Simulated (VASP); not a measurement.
# PtSe2: single point with PBE+D3(BJ)

System: PtSe2, a slab with vacuum.

```xyz
3
Lattice="3.7654 0.0000 0.0000 -1.8827 3.2609 0.0000 0.0000 0.0000 24.0000" Properties=species:S:1:pos:R:3 pbc="T T T"
Se    1.8827    1.0870   14.0609
Se    0.0000    2.1739   16.6404
Pt    0.0000    0.0000   15.3485
```

```json
{
 "Program": "VASP 6.6.1",
 "Task": "single point",
 "Functional": "PBE",
 "Dispersion": "D3(BJ)",
 "Potentials or basis": "VASP PAW PBE potentials, release 64 (Se, Pt)",
 "Cutoff": "400 eV",
 "k mesh": "12 × 12 × 1",
 "Occupations": "gaussian, width 0.04 eV",
 "Spin": "no spin polarisation"
}
```

| Quantity | Value |
| --- | --- |
| Largest force | 0.044 eV/Å |
| Band gap on the k mesh | 1.38 eV (least direct gap 1.52 eV) |
| Dispersion energy per atom | -0.291 eV |

Forces on the atoms (eV/Å):
```
Se   0.000  0.000 -0.044
Se   0.000  0.000  0.010
Pt   0.000  0.000  0.034
```

Levels at points of the mesh, in eV from the valence-band top:
```tsv
k point	band 9	band 10	band 11	band 12	band 13	band 14
(0.00, 0.00, 0.00)	-0.53	-0.05	-0.05	2.94	2.94	4.51
(0.50, 0.00, 0.00)	-1.93	-1.87	-1.30	2.35	2.71	4.73
```

Wall time 4.8 min on 1 thread of Intel Xeon 8259CL (shared host), peak memory 0.39 GiB.

Caveat: spin-orbit coupling is left out, which moves the levels of the heavy elements.
